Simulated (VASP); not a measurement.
# Pd (P6_3/mmc) in VASP: settings compared, part 2 of 2

VASP 6.6.1.

## 4. Vibrations by perturbation theory, PBE

The input, INCAR:

```
PREC = Accurate
ENCUT = 520
EDIFF = 1E-8
ISMEAR = -1
SIGMA = 0.05
LREAL = F
LASPH = T
NELM = 100
ALGO = Normal
ISIF = 2
LWAVE = F
LCHARG = F
GGA = PE
NBANDS = 17
IBRION = 8
NSW = 1
```

The input, KPOINTS:

```
regular mesh
0
Gamma
  8 8 5
```

The input, POSCAR:

```
Pd
1.0
    2.7836650458      0.0000000000      0.0000000000
   -1.3918325229      2.4107246453      0.0000000000
    0.0000000000      0.0000000000      4.6288930000
Pd
2
Direct
    0.3333333333      0.6666666667      0.2500000000
    0.6666666667      0.3333333333      0.7500000000
```

Potentials or basis: VASP PAW PBE potentials, release 64 (Pd).

The run is started by

```
$ cat potpaw_PBE.64/Pd/POTCAR > POTCAR
$ mpirun -np 1 vasp_std > vasp.out
```

OUTCAR:

```text
PREC = Accurate
   ENCUT = 520
   EDIFF = 1E-8
   ISMEAR = -1
   LREAL = F
   LASPH = T
   NELM = 100
   ISIF = 2
   GGA = PE
   IBRION = 8
   NSW = 1

 ion  position               nearest neighbor table
   1  0.333  0.667  0.250-   2 2.82   2 2.82   2 2.82   2 2.82   2 2.82   2 2.82
   2  0.667  0.333  0.750-   1 2.82   1 2.82   1 2.82   1 2.82   1 2.82   1 2.82

  LATTYP: Found a hexagonal cell.
 ALAT       =     2.7836650458
 C/A-ratio  =     1.6628771507

  Lattice vectors:

 A1 = (   2.7836650458,   0.0000000000,   0.0000000000)
 A2 = (  -1.3918325229,   2.4107246453,   0.0000000000)
 A3 = (   0.0000000000,   0.0000000000,   4.6288930000)

Analysis of symmetry for initial positions (statically):
=====================================================================
 Subroutine PRICEL returns:
 Original cell was already a primitive cell.

 Routine SETGRP: Setting up the symmetry group for a
 hexagonal supercell.

 Subroutine GETGRP returns: Found 24 space group operations
 (whereof 12 operations were pure point group operations)
 out of a pool of 24 trial point group operations.

The static configuration has the point symmetry D_3d.
 The point group associated with its full space group is D_6h.

Analysis of symmetry for dynamics (positions and initial velocities):
=====================================================================
 Subroutine PRICEL returns:
 Original cell was already a primitive cell.

[... 678 lines left out ...]

[... ionic steps 2 to 3 ...]

--------------------------------------- Ionic step        4  -------------------------------------------

------------------------ aborting loop because EDIFF is reached ----------------------------------------

[... ionic steps 5 to 5 ...]

--------------------------------------- Ionic step        6  -------------------------------------------

 Free energy of the ion-electron system (eV)
  ---------------------------------------------------
  ---------------------------------------------------
  free energy    TOTEN  =        -0.27574293 eV

  energy without entropy =       -0.27574293

------------------------ aborting loop because EDIFF is reached ----------------------------------------

 INTERNAL STRAIN TENSOR  FOR ION    1  DIRECTION 3   (eV/Angst):
 -----------------------------------------------------------------------------
    -0.00123  0.00000  0.00000
     0.00000 -0.00123 -0.00000
     0.00000 -0.00000  0.00807

 INTERNAL STRAIN TENSOR FOR ION    2 for displacements in x,y,z  (eV/Angst):
          X           Y           Z          XY          YZ          ZX
  --------------------------------------------------------------------------------
  x     0.00000     0.00000     0.00000     1.80184     0.00000     0.00000
  y     1.80184    -1.80184    -0.00000     0.00000     0.00000     0.00000
  z    -0.00000    -0.00000    -0.00000     0.00000    -0.00000     0.00000

 SECOND DERIVATIVES (NOT SYMMETRIZED)
 ------------------------------------
               1X          1Y          1Z          2X          2Y          2Z
  1X    -1.019273    0.000000    0.000000    1.019273    0.000000    0.000000
  1Y     0.000000   -1.019273    0.000000    0.000000    1.019273    0.000000
  1Z     0.000000    0.000000   -8.340171   -0.000000    0.000000    8.340171
  2X     1.019273    0.000000    0.000000   -1.019273    0.000000    0.000000
  2Y     0.000000    1.019273    0.000000    0.000000   -1.019273    0.000000
  2Z    -0.000000    0.000000    8.340171    0.000000    0.000000   -8.340171

 Eigenvectors and eigenvalues of the dynamical matrix
 ----------------------------------------------------

   1 f  =    6.189301 THz    38.888523 2PiTHz  206.452850 cm-1    25.596880 meV
             X         Y         Z           dx          dy          dz
     -0.000000  1.607150  1.157223     0.000000    0.000000    0.707107
      1.391833  0.803575  3.471670    -0.000000   -0.000000   -0.707107
[... 11 lines left out ...]
   4 f  =    0.000000 THz     0.000000 2PiTHz    0.000001 cm-1     0.000000 meV
             X         Y         Z           dx          dy          dz
     -0.000000  1.607150  1.157223    -0.035041   -0.208702    0.674697
      1.391833  0.803575  3.471670    -0.035041   -0.208702    0.674697

   5 f/i=    0.000000 THz     0.000000 2PiTHz    0.000001 cm-1     0.000000 meV
             X         Y         Z           dx          dy          dz
     -0.000000  1.607150  1.157223    -0.697121   -0.097973   -0.066511
      1.391833  0.803575  3.471670    -0.697121   -0.097973   -0.066511

   6 f/i=    0.000000 THz     0.000000 2PiTHz    0.000001 cm-1     0.000000 meV
             X         Y         Z           dx          dy          dz
     -0.000000  1.607150  1.157223    -0.113114    0.668465    0.200899
      1.391833  0.803575  3.471670    -0.113114    0.668465    0.200899

--------------------------------------------------------------------------------------------------------

 ELASTIC MODULI CONTR FROM IONIC RELAXATION (kBar)
 Direction    XX          YY          ZZ          XY          YZ          ZX
 --------------------------------------------------------------------------------
 XX        -164.2903    164.2903      0.0000      0.0000     -0.0000      0.0000
 YY         164.2903   -164.2903     -0.0000     -0.0000      0.0000      0.0000
 ZZ           0.0000     -0.0000     -0.0000     -0.0000     -0.0000      0.0000
 XY           0.0000     -0.0000     -0.0000   -164.2903     -0.0000      0.0000
 YZ          -0.0000      0.0000     -0.0000     -0.0000     -0.0000      0.0000
 ZX           0.0000      0.0000      0.0000      0.0000      0.0000      0.0000
 --------------------------------------------------------------------------------
```

It took 4.6 min on 1 thread of Intel Xeon 8259CL, shared host; peak memory 0.24 GiB.

What came out:

```yaml
Highest_phonon_frequency_at_Γ: 206 cm⁻¹
```

Phonon frequencies in cm⁻¹ (negative: imaginary):
```
              q point      frequencies
(0.000, 0.000, 0.000)  0 0 0 72 72 206
```

Caveat: the cell stands under pressure or tension, which shifts response properties.

## 5. Elastic constants, LDA

The input, INCAR:

```
PREC = Accurate
ENCUT = 600
EDIFF = 1E-8
ISMEAR = -1
SIGMA = 0.05
LREAL = False
LASPH = True
NELM = 100
ALGO = Normal
ISIF = 3
LWAVE = False
LCHARG = False
GGA = CA
NBANDS = 17
IBRION = 6
NFREE = 2
POTIM = 0.015
NSW = 1
```

KPOINTS is that of step 4.

POSCAR is that of step 4.

Potentials or basis: VASP PAW LDA potentials, release 64 (Pd).

The run is started by

```
$ cat potpaw_LDA.64/Pd/POTCAR > POTCAR
$ mpirun -np 1 vasp_std > vasp.out
```

OUTCAR:

```text
PREC = Accurate
   ENCUT = 600
   EDIFF = 1E-8
   ISMEAR = -1
   LREAL = False
   LASPH = True
   NELM = 100
   ISIF = 3
   GGA = CA
   IBRION = 6
   NFREE = 2
   POTIM = 0.015
   NSW = 1

 ion  position               nearest neighbor table
   1  0.333  0.667  0.250-   2 2.82   2 2.82   2 2.82   2 2.82   2 2.82   2 2.82
   2  0.667  0.333  0.750-   1 2.82   1 2.82   1 2.82   1 2.82   1 2.82   1 2.82

  LATTYP: Found a hexagonal cell.
 ALAT       =     2.7836650458
 C/A-ratio  =     1.6628771507

  Lattice vectors:

 A1 = (   2.7836650458,   0.0000000000,   0.0000000000)
 A2 = (  -1.3918325229,   2.4107246453,   0.0000000000)
 A3 = (   0.0000000000,   0.0000000000,   4.6288930000)

Analysis of symmetry for initial positions (statically):
[... 907 lines left out ...]
  z     0.00000    -0.00000     0.00000     0.00000     0.00000     0.00000

 INTERNAL STRAIN TENSOR FOR ION    2 for displacements in x,y,z  (eV/Angst):
          X           Y           Z          XY          YZ          ZX
  --------------------------------------------------------------------------------
  x     0.00000     0.00000     0.00000     1.39244     0.00000     0.00000
  y     1.39244    -1.39244    -0.00000     0.00000     0.00000     0.00000
  z    -0.00000     0.00000    -0.00000     0.00000     0.00000     0.00000

 Eigenvectors and eigenvalues of the dynamical matrix
 ----------------------------------------------------

   1 f  =    5.650258 THz    35.501615 2PiTHz  188.472305 cm-1    23.367577 meV
             X         Y         Z           dx          dy          dz
     -0.000000  1.607150  1.157223     0.000000    0.000000   -0.707107
      1.391833  0.803575  3.471670     0.000000    0.000000    0.707107
[... 16 lines left out ...]
   5 f  =    0.000000 THz     0.000000 2PiTHz    0.000000 cm-1     0.000000 meV
             X         Y         Z           dx          dy          dz
     -0.000000  1.607150  1.157223     0.000000   -0.000000    0.707107
      1.391833  0.803575  3.471670     0.000000    0.000000    0.707107

   6 f/i=    0.000000 THz     0.000000 2PiTHz    0.000000 cm-1     0.000000 meV
             X         Y         Z           dx          dy          dz
     -0.000000  1.607150  1.157223     0.556831    0.435820    0.000000
      1.391833  0.803575  3.471670     0.556831    0.435820    0.000000

--------------------------------------------------------------------------------------------------------

 ELASTIC MODULI CONTR FROM IONIC RELAXATION (kBar)
 Direction    XX          YY          ZZ          XY          YZ          ZX
 --------------------------------------------------------------------------------
 XX        -119.9375    119.9375      0.0000     -0.0000      0.0000      0.0000
 YY         119.9375   -119.9375     -0.0000      0.0000      0.0000      0.0000
 ZZ           0.0000     -0.0000     -0.0000      0.0000      0.0000      0.0000
 XY          -0.0000      0.0000      0.0000   -119.9375      0.0000      0.0000
 YZ           0.0000      0.0000      0.0000      0.0000      0.0000      0.0000
 ZX           0.0000      0.0000      0.0000      0.0000      0.0000      0.0000
 --------------------------------------------------------------------------------

 TOTAL ELASTIC MODULI (kBar)
 Direction    XX          YY          ZZ          XY          YZ          ZX
 --------------------------------------------------------------------------------
 XX        1981.6325   1353.2554   1159.0520     -0.0000      0.0000      0.0000
 YY        1353.2554   1981.6325   1159.0520      0.0000      0.0000      0.0000
 ZZ        1159.0520   1159.0520   2154.3966      0.0000      0.0000     -0.0000
 XY          -0.0000      0.0000      0.0000    314.1886     -0.0000      0.0000
 YZ           0.0000      0.0000      0.0000      0.0000    280.0031      0.0000
 ZX           0.0000      0.0000     -0.0000      0.0000      0.0000    280.0030
 --------------------------------------------------------------------------------
```

OSZICAR:

```text
N       E                     dE             d eps       ncg     rms          rms(c)
DAV:   1     0.118578492726E+03    0.11858E+03   -0.11433E+04  1020   0.130E+03
DAV:   2    -0.113857812500E+02   -0.12996E+03   -0.12241E+03  1060   0.269E+02
DAV:   3    -0.134078251949E+02   -0.20220E+01   -0.19999E+01  1252   0.371E+01
[... 181 lines left out ...]
DAV:   4    -0.127801441937E+02    0.12526E-03   -0.48938E-04  1436   0.128E-01    0.192E-02
DAV:   5    -0.127801365476E+02    0.76461E-05   -0.17266E-05  1526   0.301E-02    0.839E-03
DAV:   6    -0.127801350410E+02    0.15066E-05   -0.50770E-06  1560   0.127E-02    0.134E-03
DAV:   7    -0.127801349848E+02    0.56210E-07   -0.22416E-07  1641   0.280E-03    0.461E-04
DAV:   8    -0.127801349809E+02    0.38769E-08   -0.93540E-09  1057   0.647E-04
  17 F= -.12780135E+02 E0= -.12761152E+02  d E =-.379651E-01
```

stdout:

```text
POSCAR found type information on POSCAR Pd
 POSCAR found :  1 types and       2 ions
 scaLAPACK will be used
 LDA part: xc-table for (Slater(with rela. corr.)+CA(PZ))
 , standard interpolation
 POSCAR, INCAR and KPOINTS ok, starting setup
 FFT: planning ... GRIDC
 FFT: planning ... GRID_SOFT
 FFT: planning ... GRID
 WAVECAR not read
 entering main loop
 Found     2 degrees of freedom:
 Adding 6 more for cell shape distortion
 Finite differences POTIM= 0.01500 DOF=   8
 bond charge predicted
 Finite differences progress:
 bond charge predicted
 Finite differences progress:
 bond charge predicted
 Finite differences progress:
 bond charge predicted
 Finite differences progress:
 bond charge predicted
 Finite differences progress:
 bond charge predicted
 Finite differences progress:
 bond charge predicted
 Finite differences progress:
 bond charge predicted
 Finite differences progress:
 bond charge predicted
 Finite differences progress:
 bond charge predicted
 Finite differences progress:
 bond charge predicted
 Finite differences progress:
 bond charge predicted
 Finite differences progress:
 bond charge predicted
 Finite differences progress:
 bond charge predicted
 Finite differences progress:
 bond charge predicted
 Finite differences progress:
 bond charge predicted
 Finite differences progress:
```

It took 7.1 min on 1 thread of Intel Xeon 8259CL, shared host; peak memory 0.24 GiB.

What came out:

```yaml
Voigt_bulk_modulus: 134 GPa
Highest_phonon_frequency_at_Γ: 188 cm⁻¹
```

Phonon frequencies in cm⁻¹ (negative: imaginary):
```csv
q point,frequencies
"(0.000, 0.000, 0.000)",0 0 0 65 65 188
```

Elastic tensor in Voigt notation (GPa, in the Cartesian axes of the cell as first typed):
```
182 119 101   0   0   0
119 182 101   0   0   0
101 101 201   0   0   0
  0   0   0  28   0   0
  0   0   0   0  28   0
  0   0   0   0   0  31
```

Clamped-ion elastic tensor (GPa):
```
194 107 101   0   0   0
107 194 101   0   0   0
101 101 201   0   0   0
  0   0   0  28   0   0
  0   0   0   0  28   0
  0   0   0   0   0  43
```

Note on the elastic constants: the pressures along x, y and z are −15.9, −15.9 and −14.3 GPa, from OUTCAR's first "in kB" line. By the convention of its IBRION = 6 tables, VASP leaves the pressure out of the nine constants of the upper-left block (C11, C12, …, C33). The slopes of stress against strain, which give the moduli and decide stability, include it. So each of those nine had the mean of the pressures along its two axes added, and the others, such as C44, are unchanged. For a stress that isn't hydrostatic this is approximate, and the constants may still be off by about 1.6 GPa. That makes C11 182 GPa in place of 198, and the Voigt bulk modulus 134 GPa in place of 150. The table in the OUTCAR excerpt is as VASP printed it.

Caveat: the cell is under stress, which shifts elastic constants.
